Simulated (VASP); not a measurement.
# CdSe2 (P1) in VASP: single point with PBEsol

Aim: the single point of CdSe2 with PBEsol.

Everything below comes from runs of VASP 6.6.1. Logs are shortened: lines on timing, memory, paths and dates and some standing lists are left out, and cuts for length are marked.

## (1) The cell of the first run

The typed cell holds 6 atoms: a = 5.729 Å, b = 4.009 Å, c = 7.487 Å, α = 88.57°, β = 72.74°, γ = 109.93°.

## (2) Single point, PBEsol

INCAR reads:

```
SYSTEM = CdSe2
ALGO     = Normal         ! electronic algorithm
EDIFF    = 1E-7           ! SCF threshold, eV
ENCUT    = 520            ! plane-wave cutoff, eV
GGA      = PS             ! functional
ISIF     = 2              ! what is computed and relaxed
ISMEAR   = -1             ! smearing method
LASPH    = .True.         ! aspherical terms in the spheres
LCHARG   = .False.        ! write CHGCAR
LREAL    = .False.        ! projectors in reciprocal space
LWAVE    = .False.        ! write WAVECAR
NBANDS   = 33             ! bands
NELM     = 60             ! most SCF steps
PREC     = Accurate       ! precision mode
SIGMA    = 0.05           ! smearing width, eV
```

KPOINTS reads:

```
k-points
0
Gamma
  6 6 2
  0 0 0
```

POSCAR reads:

```
CdSe2
1.0
    5.6628827754      0.0388143782      0.8692636170
   -1.4067213268      3.7536857860     -0.0091209297
    1.1107062326      0.6342959930      7.3767567336
Cd Se
2 4
Direct
   -0.0292871728     -0.0277003530      0.1038737823
    0.5385244898      0.0646272482     -0.0499900823
    0.1883969464      0.5009040516      0.2654373161
    0.1327848508      0.9469725322      0.7379912966
    0.5914935279      0.3627139058      0.2622742128
    0.7076151473      0.6754675992      0.7051768478
```

Potentials or basis: VASP PAW PBE potentials, release 64 (Cd, Se).

The run is started by

```console
cat potpaw_PBE.64/Cd/POTCAR potpaw_PBE.64/Se/POTCAR > POTCAR
mpirun -np 1 vasp_std > vasp.out
```

OUTCAR:

```text
SYSTEM = CdSe2
   EDIFF = 1E-7
   ENCUT = 520
   GGA = PS
   ISIF = 2
   ISMEAR = -1
   LASPH = .True.
   LREAL = .False.
   NELM = 60
   PREC = Accurate

 ion  position               nearest neighbor table
   1  0.971  0.972  0.104-   3 2.59   5 2.61   4 2.64   3 3.00   2 3.00   5 3.08   2 3.15
   2  0.539  0.065  0.950-   6 2.62   5 2.70   6 2.72   3 2.92   1 3.00   4 3.10   1 3.15
   3  0.188  0.501  0.265-   5 2.55   1 2.59   2 2.92   1 3.00
   4  0.133  0.947  0.738-   6 2.40   1 2.64   2 3.10
   5  0.591  0.363  0.262-   3 2.55   1 2.61   2 2.70   1 3.08
   6  0.708  0.675  0.705-   4 2.40   2 2.62   2 2.72

  LATTYP: Found a triclinic cell.
 ALAT       =    10.6925879582
 B/A-ratio  =     0.5358237562
 C/A-ratio  =     1.3342519869
 COS(alpha) =     0.0055848110
 COS(beta)  =     0.6495285407
 COS(gamma) =     0.7435686727

  Lattice vectors:

 A1 = (  -6.7735890080,  -0.6731103712,  -8.2460203506)
 A2 = (  -5.6628827754,  -0.0388143782,  -0.8692636170)
 A3 = (   2.0347489834,   2.5239081782, -13.8933707799)

Analysis of symmetry for initial positions (statically):
=====================================================================
 Subroutine PRICEL returns:
 Original cell was already a primitive cell.

 Routine SETGRP: Setting up the symmetry group for a
 triclinic supercell.

 Subroutine GETGRP returns: Found  1 space group operations
 (whereof  1 operations were pure point group operations)
 out of a pool of  2 trial point group operations.

The static configuration has the point symmetry C_1 .

Analysis of symmetry for dynamics (positions and initial velocities):
=====================================================================
 Subroutine PRICEL returns:
 Original cell was already a primitive cell.

 Routine SETGRP: Setting up the symmetry group for a
 triclinic supercell.

 Subroutine GETGRP returns: Found  1 space group operations
 (whereof  1 operations were pure point group operations)
 out of a pool of  2 trial point group operations.

The dynamic configuration has the point symmetry C_1 .

 Subroutine INISYM returns: Found  1 space group operations
 (whereof  1 operations are pure point group operations),
 and found     1 'primitive' translations

----------------------------------------------------------------------------------------

                                     Primitive cell

  volume of cell :     152.8407

  direct lattice vectors                    reciprocal lattice vectors
     5.662882775  0.038814378  0.869263617     0.181207016  0.067828193 -0.033116303
    -1.406721327  3.753685786 -0.009120930     0.001734133  0.266998284 -0.023219154
     1.110706233  0.634295993  7.376756734    -0.021350962 -0.007662623  0.139434585

  length of vectors
     5.729342643  4.008628826  7.486824403     0.196299098  0.268011604  0.141267770

  position of ions in fractional coordinates (direct lattice)
     0.970712827  0.972299647  0.103873782
     0.538524490  0.064627248  0.950009918
     0.188396946  0.500904052  0.265437316
     0.132784851  0.946972532  0.737991297
     0.591493528  0.362713906  0.262274213
     0.707615147  0.675467599  0.705176848

  ion indices of the primitive-cell ions
   primitive index   ion index
                 1           1
                 2           2
                 3           3
                 4           4
                 5           5
                 6           6

----------------------------------------------------------------------------------------

 KPOINTS: k-points

Automatic generation of k-mesh.
 Grid dimensions read from file:
 generate k-points for:    6    6    2

 Generating k-lattice:

  Cartesian coordinates                     Fractional coordinates (reciprocal lattice)
     0.030201169  0.011304699 -0.005519384     0.166666667 -0.000000000 -0.000000000
     0.000289022  0.044499714 -0.003869859     0.000000000  0.166666667  0.000000000
    -0.010675481 -0.003831312  0.069717293    -0.000000000  0.000000000  0.500000000

  Length of vectors
     0.032716516  0.044668601  0.070633885

  Shift w.r.t. Gamma in fractional coordinates (k-lattice)
     0.000000000  0.000000000  0.000000000

 Subroutine IBZKPT returns following result:
 ===========================================

 Found     40 irreducible k-points:

 Following reciprocal coordinates:
            Coordinates               Weight
  0.000000  0.000000  0.000000      1.000000
  0.166667 -0.000000 -0.000000      2.000000
  0.333333 -0.000000 -0.000000      2.000000
  0.500000  0.000000 -0.000000      1.000000
  0.000000  0.166667 -0.000000      2.000000
  0.166667  0.166667 -0.000000      2.000000
[... 16 lines left out ...]
  0.333333 -0.000000  0.500000      2.000000
  0.500000 -0.000000  0.500000      1.000000
 [... further k-points ...]
   k-points           NKPTS =     40   k-points in BZ     NKDIM =     40   number of bands    NBANDS=     33
   number of dos      NEDOS =    301   number of ions     NIONS =      6
   total plane-waves  NPLWV =  80640
   dimension x,y,z NGX =    48 NGY =   30 NGZ =   56
   dimension x,y,z NGXF=    96 NGYF=   60 NGZF=  112
   ions per type =               2   4
   NGX,Y,Z   is equivalent  to a cutoff of  13.93, 12.44, 12.43 a.u.
   NGXF,Y,Z  is equivalent  to a cutoff of  27.86, 24.88, 24.87 a.u.
 SYSTEM =  CdSe2
   PREC   = accura    normal or accurate (medium, high low for compatibility)
   ISTART =      0    job   : 0-new  1-cont  2-samecut
   ICHARG =      2    charge: 1-file 2-atom 10-const
   ISPIN  =      1    spin polarized calculation?
   LNONCOLLINEAR =      F non collinear calculations
   LSORBIT =      F    spin-orbit coupling
   LASPH  =      T    aspherical Exc in radial PAW
   ENCUT  =  520.0 eV  38.22 Ry    6.18 a.u.  10.65  7.45 13.92*2*pi/ulx,y,z
   NELM   =     60;   NELMIN=  2; NELMDL= -5     # of ELM steps
   EDIFF  = 0.1E-06   stopping-criterion for ELM
   LREAL  =      F    real-space projection
   EDIFFG = 0.1E-05   stopping-criterion for IOM
   NSW    =      0    number of steps for IOM
   IBRION =     -1    ionic relax: 0-MD 1-quasi-New 2-CG
   NFREE  =      0    steps in history (QN), initial steepest desc. (CG)
   ISIF   =      2    stress and relaxation
   ISYM   =      2    0-nonsym 1-usesym 2-fastsym
   POTIM  = 0.5000    time-step for ionic-motion
   TEBEG  =    0.0;   TEEND  =   0.0 temperature during run
   PSTRESS=    0.0 pullay stress
   NELECT =      48.0000    total number of electrons
   NUPDOWN=      -1.0000    fix difference up-down
   EMIN   =  10.00;   EMAX   =-10.00  energy-range for DOS
   EFERMI =   0.00;   METHOD = LEGACY
   ISMEAR =    -1;   SIGMA  =   0.05  broadening in eV -4-tet -1-fermi 0-gaus
   EFERMI_NEDOS =   21; number of points for ismear=-14 and -15
   IALGO  =     38    algorithm
   IMIX   =      4    mixing-type and parameters
     AMIX     =   0.40;   BMIX     =  1.00
     AMIX_MAG =   1.60;   BMIX_MAG =  1.00
  volume/ion in A,a.u.               =      25.47       171.90
  Fermi-wavevector in a.u.,A,eV,Ry     =   1.112779  2.102847 16.847779  1.238277
  Thomas-Fermi vector in A             =   2.249357
   LORBIT       =      0    0 simple, 1 ext, 2 COOP (PROOUT), +10 PAW based schemes
   GGA     = PS    functional components
   LHFCALC =     F    Hartree Fock is set to
   AEXX    =    0.0000 exact exchange contribution
   IVDW    =     0    specifies the selected vdW correction
   LEPSILON=     F    determine dielectric tensor
   LRPA    =     F    only Hartree local field effects (RPA)
 non-spin polarized calculation
  energy-cutoff  :      520.00
  volume of cell :      152.84
 maximum number of plane-waves:      4136
 NGX is ok and might be reduce to    48
   NGX = 21   NGY = 15   NGZ = 27

 number of electron      48.0000003 magnetization

 Free energy of the ion-electron system (eV)
  ---------------------------------------------------
  ext. energy  EPLUGINS =         0.00000000
  ---------------------------------------------------
  free energy    TOTEN  =       -18.53502764 eV

  energy without entropy =      -18.52568760  energy(sigma->0) =      -18.53035762

 E-fermi :   2.3221     XC(G=0):  -9.5961

 val. band max:        2.3186983911   @ k =   0.1667  -0.0000  -0.0000
 cond. band min:       2.3709838632   @ k =   0.5000   0.1667   0.5000
 fundamental gap:      0.0522854721
 Fermi energy:         2.3221013068

 k-point     1 :       0.0000    0.0000    0.0000
  band No.  band energies     occupation
      1     -12.1946      2.00000
      2     -11.7100      2.00000
      3      -9.3235      2.00000
      4      -9.0510      2.00000
      5      -6.4845      2.00000
      6      -6.4315      2.00000
[... 25 lines left out ...]
     32       8.1613      0.00000
     33       9.1176      0.00000

 k-point     2 :       0.1667   -0.0000   -0.0000
  band No.  band energies     occupation
      1     -12.1123      2.00000
      2     -11.6710      2.00000
      3      -9.5185      2.00000
      4      -9.1896      2.00000
      5      -6.5075      2.00000
      6      -6.4177      2.00000
[... 25 lines left out ...]
     32       8.3012      0.00000
     33       8.9583      0.00000

 k-point     3 :       0.3333   -0.0000   -0.0000
  band No.  band energies     occupation
      1     -11.9043      2.00000
      2     -11.5962      2.00000
      3      -9.9103      2.00000
      4      -9.4662      2.00000
      5      -6.5198      2.00000
      6      -6.3921      2.00000
[... 25 lines left out ...]
     32       8.6021      0.00000
     33       9.2413      0.00000

 k-point     4 :       0.5000    0.0000   -0.0000
  band No.  band energies     occupation
      1     -11.7475      2.00000
      2     -11.5822      2.00000
      3     -10.1164      2.00000
      4      -9.6077      2.00000
      5      -6.4933      2.00000
      6      -6.4389      2.00000
[... 673 lines left out ...]
     32       8.6271      0.00000
     33       8.8324      0.00000

 k-point    23 :       0.3333   -0.0000    0.5000
  band No.  band energies     occupation
      1     -11.8705      2.00000
      2     -11.6218      2.00000
      3      -9.9465      2.00000
      4      -9.4575      2.00000
      5      -6.5204      2.00000
      6      -6.3968      2.00000
[... 25 lines left out ...]
     32       8.8632      0.00000
     33       9.1207      0.00000

 k-point    24 :       0.5000   -0.0000    0.5000
  band No.  band energies     occupation
      1     -11.8054      2.00000
      2     -11.4940      2.00000
      3     -10.1638      2.00000
      4      -9.6054      2.00000
      5      -6.4915      2.00000
      6      -6.4440      2.00000
[... 25 lines left out ...]
     32       8.8927      0.00000
     33       9.0580      0.00000

 [... further k-points ...]
[... 5 lines left out ...]
  --------------------------------------------------------------------------------------
  -------------------------------------------------------------------------------------
  Total        0.2784483      0.3456402      0.3498046      0.0452670      0.0509913      0.0032432
  in kB        2.9188788      3.6232286      3.6668828      0.4745188      0.5345249      0.0339971
  external PRESSURE =       3.4029967 kB  Pullay stress =       0.0000000 kB

 VOLUME and BASIS-vectors are now :
 -----------------------------------------------------------------------------
  energy-cutoff  :      520.00
  volume of cell :      152.84
      direct lattice vectors                 reciprocal lattice vectors
     5.662882775  0.038814378  0.869263617     0.181207016  0.067828193 -0.033116303
    -1.406721327  3.753685786 -0.009120930     0.001734133  0.266998284 -0.023219154
     1.110706233  0.634295993  7.376756734    -0.021350962 -0.007662623  0.139434585

 POSITION                                       TOTAL-FORCE (eV/Angst)
 -----------------------------------------------------------------------------------
      4.24465      3.75327      1.60119        -0.007606      0.005333     -0.002060
      4.01387      0.86608      7.47552        -0.007108      0.001479     -0.000674
      0.65706      2.05591      2.11726         0.000583      0.020603      0.040258
      0.23951      4.02790      5.55077         0.030820      0.005944     -0.034452
      3.13063      1.55083      2.44559        -0.006126     -0.018530      0.047482
      3.84019      3.01025      5.81086        -0.010563     -0.014829     -0.050554
 -----------------------------------------------------------------------------------
    total drift:                               -0.000356     -0.000298     -0.000384

  FREE ENERGIE OF THE ION-ELECTRON SYSTEM (eV)
  ---------------------------------------------------
  free  energy   TOTEN  =       -18.5350276400 eV

  energy  without entropy=      -18.5256875997  energy(sigma->0) =      -18.53035762
```

It took 4.3 min on 1 thread of Intel Xeon Platinum 8259CL at 2.50GHz (Skylake/Cascade Lake), shared host; peak memory 0.36 GiB.

What came out:

```
Free energy            : -18.5350 eV
Pressure               : 0.3 GPa
Largest force          : 0.054 eV/Å
Band gap on the k mesh : zero (bands 24 and 25 overlap by 0.88 eV)
```

Forces in eV/Å, atoms in the order of the input:
```
Cd  -0.008  0.005 -0.002
Cd  -0.007  0.001 -0.001
Se   0.001  0.021  0.040
Se   0.031  0.006 -0.034
Se  -0.006 -0.019  0.047
Se  -0.011 -0.015 -0.051
```

Stress tensor (GPa, compression positive):
```
0.29 0.05 0.00
0.05 0.36 0.05
0.00 0.05 0.37
```

Caveat: the k points lie up to 0.42 Å⁻¹ apart, too coarse for converged energies and pressures of a metal; the PAW data sets were made with another functional, which shifts forces and pressure a little.
